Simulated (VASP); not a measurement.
TcPd3:

```
Tc Pd
1.0
     3.88000    0.00000    0.00000
     0.00000    3.88000    0.00000
     0.00000    0.00000    3.88000
Tc Pd
1 3
Direct
  0.00000 0.00000 0.00000
  0.00000 0.50000 0.50000
  0.50000 0.00000 0.50000
  0.50000 0.50000 0.00000
```

```yaml
Program: VASP 6.6.1
Task: relaxation of volume and atoms at fixed shape
Functional: LDA
Potentials_or_basis: VASP PAW LDA potentials, release 64 (Tc_pv, Pd)
Cutoff: 500 eV
k_mesh: 5 × 5 × 5
Occupations: fermi-dirac, width 0.1 eV
Spin: no spin polarisation
```

At the start: pressure -9.6 GPa; volume 14.60 Å³/atom.

Problem. Where does the relaxation end?

Solution. Over 4 steps the energy falls by 18.6 meV/atom and the volume is 14.01 Å³/atom (-4.0 %); space group Pm-3m (No. 221, to 0.1 Å) before and after.

The path:
| step | energy change (eV) | largest force (eV/Å) | pressure (GPa) | volume (Å³) |
| --- | --- | --- | --- | --- |
| 1 | 0.0000 | 0.0000 | -9.64 | 58.41 |
| 2 | 0.3177 | 0.0000 | 28.90 | 51.29 |
| 3 | -0.0742 | 0.0000 | -0.34 | 56.12 |
| 4 | -0.0743 | 0.0000 | -0.05 | 56.05 |

Final structure:
```
CELL_PARAMETERS angstrom
3.82711 0.00000 0.00000
0.00000 3.82711 0.00000
0.00000 0.00000 3.82711
ATOMIC_POSITIONS crystal
Tc 0.00000 0.00000 0.00000
Pd 0.00000 0.50000 0.50000
Pd 0.50000 0.00000 0.50000
Pd 0.50000 0.50000 0.00000
```

The LDA cell relaxation behind this (4 atoms in its input) took 49 s (wall time) on one MPI rank of Intel Xeon (Emerald Rapids). Launch command: `mpirun -np 1 vasp_std > vasp.out`. The host was shared with other jobs, which can slow a run.
